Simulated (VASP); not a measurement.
TiN:

```xyz
2
Lattice="2.1190 2.1190 0.0000 -2.1190 2.1190 0.0000 0.0000 2.1190 2.1190" Properties=species:S:1:pos:R:3 pbc="T T T"
Ti    0.0000    0.0000    0.0000
N     0.0000    2.1190    0.0000
```

| Item | Value |
| --- | --- |
| Program | VASP 6.6.1 |
| Task | relaxation of cell and atoms |
| Functional | PBEsol |
| Potentials or basis | VASP PAW PBE potentials, release 64 (Ti_sv, N) |
| Cutoff | 600 eV |
| k mesh | 14 × 14 × 14 |
| Occupations | fermi-dirac, width 0.1 eV |
| Spin | no spin polarisation |

At the start: pressure -6.4 GPa; volume 9.51 Å³/atom.

Q: How do energy, volume and symmetry change on relaxing?

A: Over 4 steps the energy falls by 4.3 meV/atom and the volume is 9.30 Å³/atom (-2.2 %); space group Fm-3m (No. 225, to 0.1 Å) before and after.

Step by step:
| step | energy change (eV) | largest force (eV/Å) | pressure (GPa) | volume (Å³) |
| --- | --- | --- | --- | --- |
| 1 | 0.0000 | 0.0000 | -6.38 | 19.03 |
| 2 | 0.0106 | 0.0000 | 10.49 | 18.00 |
| 3 | -0.0086 | 0.0000 | -0.05 | 18.61 |
| 4 | -0.0086 | 0.0000 | 0.02 | 18.60 |

Final structure:
```cif
data_structure
_symmetry_space_group_name_H-M 'P 1'
_symmetry_Int_Tables_number 1
_cell_length_a 2.9741
_cell_length_b 2.9741
_cell_length_c 2.9741
_cell_angle_alpha 60.000
_cell_angle_beta 60.000
_cell_angle_gamma 90.000
_cell_volume 18.60
loop_
_atom_site_label
_atom_site_type_symbol
_atom_site_fract_x
_atom_site_fract_y
_atom_site_fract_z
_atom_site_occupancy
Ti1 Ti 0.00000 0.00000 0.00000 1
N1 N 0.50000 0.50000 0.00000 1
```

Caveat: the PAW data sets were made with another functional, which shifts forces and pressure a little; an odd number of electrons without spin polarisation forces a metal; a magnetic or distorted state may lie lower.

Time and hardware: the PBEsol cell relaxation behind this (2 atoms in its input) took 2.1 min (wall time) on one MPI rank of Intel Xeon 8481C. The command was `mpirun -np 1 vasp_std > vasp.out`. The host was shared with other jobs.
